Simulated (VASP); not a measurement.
# WSeS in VASP: single point with PBEsol+D3(BJ)

Aim: the single point of WSeS with PBEsol+D3(BJ).

All numbers are computed with VASP 6.6.1; they aren't measurements. Logs are shortened: lines on timing, memory, paths and dates and some standing lists are left out, and cuts for length are marked.

## Step 1: The cell of the first run

The cell holds a slab with vacuum, 3 atoms: a = 3.265 Å, b = 3.265 Å, c = 26.000 Å, α = 90.00°, β = 90.00°, γ = 120.00°.

## Step 2: Single point, PBEsol+D3(BJ)

INCAR reads:

```
SYSTEM = WSeS
  PREC = Accurate
  ENCUT = 400
  EDIFF = 1E-6
  ISMEAR = 0
  SIGMA = 0.04
  LREAL = .FALSE.
  LASPH = .TRUE.
  NELM = 120
  ALGO = Normal
  ISIF = 2
  LWAVE = .FALSE.
  LCHARG = .FALSE.
  LDIPOL = .TRUE.
  IDIPOL = 3
  DIPOL = 0.5 0.5 0.362
  GGA = PS
  IVDW = 12
  NBANDS = 20
  GGA_COMPAT = .FALSE.
  NELMDL = -8
```

KPOINTS reads:

```
Automatic mesh
0
G
  12 12 1
  0 0 0
```

POSCAR reads:

```
WSeS
1.0
    3.2647956017      0.0000000000      0.0000000000
   -1.6323978009      2.8273959292      0.0000000000
    0.0000000000      0.0000000000     26.0000000000
S W Se
1 1 1
Direct
    0.6666666667      0.3333333333      0.3014056909
    0.3333333333      0.6666666667      0.3594732855
    0.6666666667      0.3333333333      0.4239155624
```

Potentials or basis: VASP PAW PBE potentials, release 64 (S, W_sv, Se).

The run is started by

```sh
$ cat potpaw_PBE.64/S/POTCAR potpaw_PBE.64/W_sv/POTCAR potpaw_PBE.64/Se/POTCAR > POTCAR
$ mpirun -np 1 vasp_std > vasp.out
```

OUTCAR:

```text
SYSTEM = WSeS
   PREC = Accurate
   ENCUT = 400
   EDIFF = 1E-6
   ISMEAR = 0
   LREAL = .FALSE.
   LASPH = .TRUE.
   NELM = 120
   ISIF = 2
   GGA = PS
   IVDW = 12
   NELMDL = -8
 IVDW          = 12

 ion  position               nearest neighbor table
   1  0.667  0.333  0.301-   2 2.42   2 2.42   2 2.42
   2  0.333  0.667  0.359-   1 2.42   1 2.42   1 2.42   3 2.52   3 2.52   3 2.52
   3  0.667  0.333  0.424-   2 2.52   2 2.52   2 2.52

  LATTYP: Found a hexagonal cell.
 ALAT       =     3.2647956017
 C/A-ratio  =     7.9637451075

  Lattice vectors:

 A1 = (   3.2647956017,   0.0000000000,   0.0000000000)
 A2 = (  -1.6323978009,   2.8273959292,   0.0000000000)
 A3 = (   0.0000000000,   0.0000000000,  26.0000000000)

Analysis of symmetry for initial positions (statically):
=====================================================================
 Subroutine PRICEL returns:
 Original cell was already a primitive cell.

 Routine SETGRP: Setting up the symmetry group for a
 hexagonal supercell.

 Subroutine GETGRP returns: Found  6 space group operations
 (whereof  6 operations were pure point group operations)
 out of a pool of 24 trial point group operations.

The static configuration has the point symmetry C_3v.

Analysis of symmetry for dynamics (positions and initial velocities):
=====================================================================
 Subroutine PRICEL returns:
 Original cell was already a primitive cell.

 Routine SETGRP: Setting up the symmetry group for a
 hexagonal supercell.

 Subroutine GETGRP returns: Found  6 space group operations
 (whereof  6 operations were pure point group operations)
 out of a pool of 24 trial point group operations.

The dynamic configuration has the point symmetry C_3v.

 Subroutine INISYM returns: Found  6 space group operations
 (whereof  6 operations are pure point group operations),
 and found     1 'primitive' translations

----------------------------------------------------------------------------------------

                                     Primitive cell

  volume of cell :     240.0026

  direct lattice vectors                    reciprocal lattice vectors
     3.264795602  0.000000000  0.000000000     0.306297889  0.176841169  0.000000000
    -1.632397801  2.827395929  0.000000000     0.000000000  0.353682337  0.000000000
     0.000000000  0.000000000 26.000000000     0.000000000  0.000000000  0.038461538

  length of vectors
     3.264795602  3.264795602 26.000000000     0.353682337  0.353682337  0.038461538

  position of ions in fractional coordinates (direct lattice)
     0.666666667  0.333333333  0.301405691
     0.333333333  0.666666667  0.359473286
     0.666666667  0.333333333  0.423915562

  ion indices of the primitive-cell ions
   primitive index   ion index
                 1           1
                 2           2
                 3           3

----------------------------------------------------------------------------------------

 KPOINTS: Automatic mesh

Automatic generation of k-mesh.
 Grid dimensions read from file:
 generate k-points for:   12   12    1

 Generating k-lattice:

  Cartesian coordinates                     Fractional coordinates (reciprocal lattice)
     0.025524824  0.014736764  0.000000000     0.083333333 -0.000000000  0.000000000
     0.000000000  0.029473528  0.000000000     0.000000000  0.083333333  0.000000000
     0.000000000  0.000000000  0.038461538     0.000000000  0.000000000  1.000000000

  Length of vectors
     0.029473528  0.029473528  0.038461538

  Shift w.r.t. Gamma in fractional coordinates (k-lattice)
     0.000000000  0.000000000  0.000000000

 Subroutine IBZKPT returns following result:
 ===========================================

 Found     19 irreducible k-points:

 Following reciprocal coordinates:
            Coordinates               Weight
  0.000000  0.000000  0.000000      1.000000
  0.083333  0.000000  0.000000      6.000000
  0.166667  0.000000  0.000000      6.000000
  0.250000  0.000000  0.000000      6.000000
  0.333333  0.000000  0.000000      6.000000
  0.416667  0.000000  0.000000      6.000000
[... 11 lines left out ...]
  0.333333  0.250000  0.000000     12.000000
  0.333333  0.333333  0.000000      2.000000
   k-points           NKPTS =     19   k-points in BZ     NKDIM =     19   number of bands    NBANDS=     20
   number of dos      NEDOS =    301   number of ions     NIONS =      3
   total plane-waves  NPLWV = 103680
   dimension x,y,z NGX =    24 NGY =   24 NGZ =  180
   dimension x,y,z NGXF=    48 NGYF=   48 NGZF=  360
   ions per type =               1   1   1
   NGX,Y,Z   is equivalent  to a cutoff of  12.22, 12.22, 11.51 a.u.
   NGXF,Y,Z  is equivalent  to a cutoff of  24.44, 24.44, 23.02 a.u.
 SYSTEM =  WSeS
   PREC   = accura    normal or accurate (medium, high low for compatibility)
   ISTART =      0    job   : 0-new  1-cont  2-samecut
   ICHARG =      2    charge: 1-file 2-atom 10-const
   ISPIN  =      1    spin polarized calculation?
   LNONCOLLINEAR =      F non collinear calculations
   LSORBIT =      F    spin-orbit coupling
   LASPH  =      T    aspherical Exc in radial PAW
   ENCUT  =  400.0 eV  29.40 Ry    5.42 a.u.   5.32  5.32 42.40*2*pi/ulx,y,z
   NELM   =    120;   NELMIN=  2; NELMDL= -8     # of ELM steps
   EDIFF  = 0.1E-05   stopping-criterion for ELM
   LREAL  =      F    real-space projection
   EDIFFG = 0.1E-04   stopping-criterion for IOM
   NSW    =      0    number of steps for IOM
   IBRION =     -1    ionic relax: 0-MD 1-quasi-New 2-CG
   NFREE  =      0    steps in history (QN), initial steepest desc. (CG)
   ISIF   =      2    stress and relaxation
   ISYM   =      2    0-nonsym 1-usesym 2-fastsym
   POTIM  = 0.5000    time-step for ionic-motion
   TEBEG  =    0.0;   TEEND  =   0.0 temperature during run
   PSTRESS=    0.0 pullay stress
   NELECT =      26.0000    total number of electrons
   NUPDOWN=      -1.0000    fix difference up-down
   EMIN   =  10.00;   EMAX   =-10.00  energy-range for DOS
   EFERMI =   0.00;   METHOD = LEGACY
   ISMEAR =     0;   SIGMA  =   0.04  broadening in eV -4-tet -1-fermi 0-gaus
   EFERMI_NEDOS =   21; number of points for ismear=-14 and -15
   IALGO  =     38    algorithm
   IMIX   =      4    mixing-type and parameters
     AMIX     =   0.40;   BMIX     =  1.00
     AMIX_MAG =   1.60;   BMIX_MAG =  1.00
  volume/ion in A,a.u.               =      80.00       539.87
  Fermi-wavevector in a.u.,A,eV,Ry     =   0.780418  1.474776  8.286659  0.609052
  Thomas-Fermi vector in A             =   1.883725
   LORBIT       =      0    0 simple, 1 ext, 2 COOP (PROOUT), +10 PAW based schemes
   GGA     = PS    functional components
   LHFCALC =     F    Hartree Fock is set to
   AEXX    =    0.0000 exact exchange contribution
   IVDW    =    12    specifies the selected vdW correction
   LEPSILON=     F    determine dielectric tensor
   LRPA    =     F    only Hartree local field effects (RPA)
 non-spin polarized calculation
 Gauss-broadening in eV      SIGMA  =   0.04
  energy-cutoff  :      400.00
  volume of cell :      240.00
 maximum number of plane-waves:      4395
 NGX is ok and might be reduce to    24
   NGX = 11   NGY = 11   NGZ = 85

 dipolmoment           0.000000      0.000000      0.000016 electrons x Angstroem

 number of electron      26.0000000 magnetization

 dipolmoment           0.000000      0.000000     -0.033439 electrons x Angstroem

 Free energy of the ion-electron system (eV)
  ---------------------------------------------------
  ext. energy  EPLUGINS =         0.00000000
  ---------------------------------------------------
  free energy    TOTEN  =       -24.18406173 eV

  energy without entropy =      -24.18406173  energy(sigma->0) =      -24.18406173

 E-fermi :  -2.4402     XC(G=0):  -3.0091

 val. band max:       -2.6528749825   @ k =   0.0000   0.0000   0.0000
 cond. band min:      -1.1681549277   @ k =   0.3333   0.3333   0.0000
 fundamental gap:      1.4847200548
 Fermi energy:        -2.4401627456

 k-point     1 :       0.0000    0.0000    0.0000
  band No.  band energies     occupation
      1     -76.6857      2.00000
      2     -40.9188      2.00000
      3     -40.8063      2.00000
      4     -40.8063      2.00000
      5     -17.5066      2.00000
      6     -15.8954      2.00000
[... 12 lines left out ...]
     19       2.4477      0.00000
     20       2.7967      0.00000

 k-point     2 :       0.0833    0.0000    0.0000
  band No.  band energies     occupation
      1     -76.6849      2.00000
      2     -40.9156      2.00000
      3     -40.8239      2.00000
      4     -40.8104      2.00000
      5     -17.3996      2.00000
      6     -15.8505      2.00000
[... 12 lines left out ...]
     19       2.7362      0.00000
     20       2.9294      0.00000

 k-point     3 :       0.1667    0.0000    0.0000
  band No.  band energies     occupation
      1     -76.6828      2.00000
      2     -40.9067      2.00000
      3     -40.8718      2.00000
      4     -40.8216      2.00000
      5     -17.0940      2.00000
      6     -15.7232      2.00000
[... 12 lines left out ...]
     19       3.2696      0.00000
     20       3.3189      0.00000

 k-point     4 :       0.2500    0.0000    0.0000
  band No.  band energies     occupation
      1     -76.6798      2.00000
      2     -40.9365      2.00000
      3     -40.8945      2.00000
      4     -40.8369      2.00000
      5     -16.6373      2.00000
      6     -15.5364      2.00000
[... 314 lines left out ...]
 k-point    18 :       0.3333    0.2500    0.0000
  band No.  band energies     occupation
      1     -76.6729      2.00000
      2     -41.0197      2.00000
      3     -40.9415      2.00000
      4     -40.8656      2.00000
      5     -15.2906      2.00000
      6     -14.9832      2.00000
[... 12 lines left out ...]
     19       4.7073      0.00000
     20       6.1226      0.00000

 k-point    19 :       0.3333    0.3333    0.0000
  band No.  band energies     occupation
      1     -76.6725      2.00000
      2     -41.0002      2.00000
      3     -40.9717      2.00000
      4     -40.8640      2.00000
      5     -15.2039      2.00000
      6     -14.9414      2.00000
[... 12 lines left out ...]
     19       3.9999      0.00000
     20       6.4327      0.00000

------------------------ aborting loop because EDIFF is reached ----------------------------------------

 vacuum level on the upper side and lower side of the slab       (xc-potential included)        -0.328         0.313

 Edisp (eV)   -0.77881

 E8    (eV) :    -0.5347

  FORCE on cell =-STRESS in cart. coord.  units (eV):
  Direction    XX          YY          ZZ          XY          YZ          ZX
  --------------------------------------------------------------------------------------
  -------------------------------------------------------------------------------------
  Total      -2.21510    -2.21510     0.29530     0.00000     0.00000    -0.00000
  in kB     -14.78725   -14.78725     1.97133     0.00000     0.00000    -0.00000
  external pressure =       -9.20 kB  Pullay stress =        0.00 kB

 VOLUME and BASIS-vectors are now :
 -----------------------------------------------------------------------------
  energy-cutoff  :      400.00
  volume of cell :      240.00
      direct lattice vectors                 reciprocal lattice vectors
     3.264795602  0.000000000  0.000000000     0.306297889  0.176841169  0.000000000
    -1.632397801  2.827395929  0.000000000     0.000000000  0.353682337  0.000000000
     0.000000000  0.000000000 26.000000000     0.000000000  0.000000000  0.038461538

 POSITION                                       TOTAL-FORCE (eV/Angst)
 -----------------------------------------------------------------------------------
      1.63240      0.94247      7.83655         0.000000     -0.000000     -0.033933
     -0.00000      1.88493      9.34631        -0.000000      0.000000     -0.128751
      1.63240      0.94247     11.02180        -0.000000      0.000000      0.162684
 -----------------------------------------------------------------------------------
    total drift:                                0.000000      0.000000      0.000023

  FREE ENERGIE OF THE ION-ELECTRON SYSTEM (eV)
  ---------------------------------------------------
  free  energy   TOTEN  =       -24.9628699216 eV

  energy  without entropy=      -24.9628699216  energy(sigma->0) =      -24.96286992

 vacuum level on the upper side and lower side of the slab         2.454         3.109
```

Wall time 3.2 min (1 thread of Intel Xeon 8481C, shared host); peak memory 0.34 GiB.

Results:

| Quantity | Value |
| --- | --- |
| Free energy | -24.9629 eV |
| Largest force | 0.163 eV/Å |
| Band gap on the k mesh | 1.48 eV (least direct gap 1.58 eV) |
| Dispersion energy per atom | -0.260 eV |

Forces on the atoms (eV/Å):
```
S    0.000  0.000 -0.034
W    0.000  0.000 -0.129
Se   0.000  0.000  0.163
```

Levels at points of the mesh, in eV from the valence-band top:
```
           k point  band 10  band 11  band 12  band 13  band 14  band 15  band 16  band 17
(0.00, 0.00, 0.00)    -2.13    -1.48    -1.48     0.00     2.83     2.83     3.15     3.15
(0.50, 0.00, 0.00)    -3.37    -2.07    -1.20    -0.96     2.46     2.87     3.78     4.60
```

Caveat: the PAW data sets were made with another functional, which shifts forces and pressure a little; spin-orbit coupling is left out, which moves the levels of the heavy elements.
